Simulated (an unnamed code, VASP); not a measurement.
## Two plane-wave programs on Li2O

INCAR

```
SYSTEM = Li2O
PREC = Accurate ; ENCUT = 750
EDIFF = 1E-6 ; ISMEAR = 0
SIGMA = 0.05 ; LREAL = .False.
LASPH = .True. ; NELM = 120
ALGO = Normal ; ISIF = 2
LWAVE = .False. ; LCHARG = .False.
GGA = PE ; NBANDS = 13
GGA_COMPAT = .False.
```

Contents of KPOINTS:

```
regular mesh
0
Gamma
  8 8 8
  0 0 0
```

The input POSCAR:

```
Li2O
1.0
    0.0000000000      2.3129114561      2.3129114561
    2.3129114561      0.0000000000      2.3129114561
    2.3129114561      2.3129114561      0.0000000000
Li O
2 1
Direct
    0.2212483589      0.2787516411      0.2212483589
    0.7212483589      0.7787516411      0.7212483589
    0.0249436076     -0.0249436076      0.0249436076
```

Input for the unnamed code:

```yaml
crystal:
  lattice:
    - [0.0, 2.3129114561, 2.3129114561]
    - [2.3129114561, 0.0, 2.3129114561]
    - [2.3129114561, 2.3129114561, 0.0]
  atoms:
    - { symbol: Li, position: [0.2212483589, 0.2787516411, 0.2212483589] }
    - { symbol: Li, position: [0.7212483589, 0.7787516411, 0.7212483589] }
    - { symbol: O, position: [0.0249436076, -0.0249436076, 0.0249436076] }
basis:
  ecutwfc: 520.0
kpoints:
  mp_grid: { grid: [8, 8, 8] }
hamiltonian:
  xc: pbe
scf:
  occupations: { method: gaussian, width: 0.05 }
output:
  forces: true
  stress: true
  eigenvalues: true
  write_density: true
  write_potential: true
  elf: true
  volumetric_format: npy
```

Change from the starting cell: mode 5 frozen in at -0.133 Å and mode 6 at +0.000 Å (largest displacements).

Alike in both runs: task single point; functional PBE; k mesh 8 × 8 × 8; occupations gaussian, width 0.05 eV; no spin polarisation.

|  | VASP | unnamed code |
| --- | --- | --- |
| version | VASP 6.6.1 | unnamed code |
| potentials or method | VASP PAW PBE potentials, release 64 (Li_sv, O), cutoff 750 eV | scalar-relativistic, plane waves, PAW |
| valence electrons in the cell | 12 | 12 |

The unnamed code gave:

```
gap on the k mesh at the Fermi level (eV)                     : 4.82
least direct gap on the mesh (eV)                             : 5.09
pressure (GPa)                                                : 3.0
traceless stress, the component that is largest in VASP (GPa) : -1.64
rms of the force components (eV/Å)                            : 0.480
```

Task: Estimate VASP's values.

Result: gap on the k mesh at the Fermi level (eV): 4.81; least direct gap on the mesh (eV): 5.09; pressure (GPa): 2.9; traceless stress, the component that is largest in VASP (GPa): -1.75; rms of the force components (eV/Å): 0.496.

Atom by atom the forces differ by 0.016 eV/Å (rms over components).

How long it took:

|  | unnamed code | VASP |
| --- | --- | --- |
| wall time | 2 s | not given |
| run on | 1 thread | 1 core |
| processor | Arm Neoverse V2 | Intel Xeon 8259CL |
| launch command | `dft run input.yaml --threads 1 --pin off --max-ram 2048MiB --backend cpu --events-out ev --progress --plain --runs-dir out` | `mpirun -np 1 vasp_std > vasp.out` |

Each run was timed once on a shared host, so it is rough. A time includes anything else that the run computed. The unnamed code was a development build. These times show the scale of the cost.
